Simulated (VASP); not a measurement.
A run of VASP 6.6.1 is set up as follows.

Contents of POSCAR:

```
NaGeH5
1.0
   -1.6942545483      3.4085577878      4.0458348651
    1.6942545483     -3.4085577878      4.0458348651
    1.6942545483      3.4085577878     -4.0458348651
Na Ge H
1 1 5
Direct
    0.5000000000      0.5000000000      0.0000000000
    0.0000000000      0.0000000000      0.0000000000
    0.8538935931      0.5000000000      0.3538935931
    0.1461064069      0.5000000000      0.6461064069
    0.1873366104      0.1873366104      0.0000000000
    0.8126633896      0.8126633896      0.0000000000
    0.5000000000      0.0000000000      0.5000000000
```

The input INCAR.step1:

```
SYSTEM = NaGeH5
  PREC = Accurate
  ENCUT = 520
  ISMEAR = -1
  SIGMA = 0.03
  LREAL = .False.
  LASPH = .True.
  NELM = 100
  NBANDS = 22
  GGA = PE
  ALGO = Normal
  EDIFF = 1E-4
  LWAVE = .True.
  LCHARG = .False.
```

The input INCAR.step2:

```
SYSTEM = NaGeH5
  PREC = Accurate
  ENCUT = 520
  EDIFF = 1E-6
  ISMEAR = -1
  SIGMA = 0.03
  LREAL = .False.
  LASPH = .True.
  NELM = 100
  ALGO = Normal
  ISIF = 2
  LWAVE = .False.
  LCHARG = .True.
  METAGGA = R2SCAN
  LMIXTAU = .True.
  LUSE_VDW = .True.
  IVDW_NL = 2
  BPARAM = 11.95
  CPARAM = 0.0093
  LELF = .True.
  LVHAR = .True.
  NBANDS = 22
  ISTART = 1
```

The input KPOINTS:

```
regular mesh
0
Gamma
  8 8 8
  0 0 0
```

Potentials or basis: VASP PAW PBE potentials, release 64 (Na_pv, Ge_d, H).

The run is started by

```sh
$ cat potpaw_PBE.64/Na_pv/POTCAR potpaw_PBE.64/Ge_d/POTCAR potpaw_PBE.64/H/POTCAR > POTCAR
$ cp INCAR.step1 INCAR
$ mpirun -np 1 vasp_std > vasp.out
$ cp INCAR.step2 INCAR
$ mpirun -np 1 vasp_std > vasp.out
```

Estimate the band gap on the k mesh.

0.94 eV (least direct gap 1.04 eV).

Estimate the largest force.

0.030 eV/Å.

Stress tensor (GPa, compression positive):
```
 0.14  0.00  0.00
 0.00 -0.23  0.00
 0.00  0.00 -0.05
```

Caveat: the PAW data sets were made with another functional, which shifts forces and pressure a little. A k mesh can miss the band edges.

The VASP run behind this (7 atoms in its input) needed 8.3 min (wall time) on one MPI rank of Intel Xeon 6975P-C (Granite Rapids). The host was shared with other jobs, which can slow a run.
